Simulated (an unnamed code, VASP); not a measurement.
## SnSe: VASP beside the unnamed code

```
Sn Se
1.0
    11.73926    0.00000    0.00000
     0.00000    4.12947    0.00000
     0.00000    0.00000    4.78184
Sn Se
4 4
Direct
  0.62128 0.75000 0.37172
  0.87872 0.25000 0.87172
  0.37872 0.25000 0.62828
  0.12128 0.75000 0.12828
  0.14879 0.25000 0.50834
  0.64879 0.25000 0.99166
  0.35121 0.75000 0.00834
  0.85121 0.75000 0.49166
```

Change from the starting cell: uniaxial_z strain +2.0%.

Alike in both runs: task single point; functional r2SCAN; k mesh 2 × 6 × 6; no spin polarisation.

|  | VASP | unnamed code |
| --- | --- | --- |
| version | VASP 6.6.1 | unnamed code |
| potentials or method | VASP PAW PBE potentials, release 64 (Sn_d, Se) | plane waves, PAW |
| plane-wave cutoff (eV) | 550 | 500 |
| occupations | gaussian, width 0.01 eV | fixed |
| valence electrons in the cell | 80 | 120 |

The unnamed code gave:

- gap on the k mesh at the Fermi level (eV): 1.12
- pressure (GPa): -0.4
- traceless stress, the component that is largest in VASP (GPa): 0.19
- rms of the force components (eV/Å): 0.001

Q: Which values does VASP return?

A: gap on the k mesh at the Fermi level (eV): 1.11; pressure (GPa): -0.4; traceless stress, the component that is largest in VASP (GPa): 0.20; rms of the force components (eV/Å): 0.010.

VASP's potentials were made for PBE, not for r2SCAN. Atom by atom the forces differ by 0.011 eV/Å (rms over components). VASP's potentials hold 80 valence electrons a cell and the unnamed code's 120, so a difference there can come from the potentials and not from the codes.

Run times:

|  | VASP | unnamed code |
| --- | --- | --- |
| wall time | not given | 25 s |
| run on | 1 core | 2 threads |
| processor | virtual AMD Turin | AMD EPYC 7R13 (Zen 3) |
| launch command | `mpirun -np 1 vasp_std > vasp.out` | `dft run input.yaml --threads 2 --pin off --max-ram 20275MiB --backend cpu --events-out ev --progress --plain --runs-dir out` |

Each run was timed once on a host shared with other jobs, which can slow it. A run may also have computed things that aren't shown. The unnamed code was a development build.
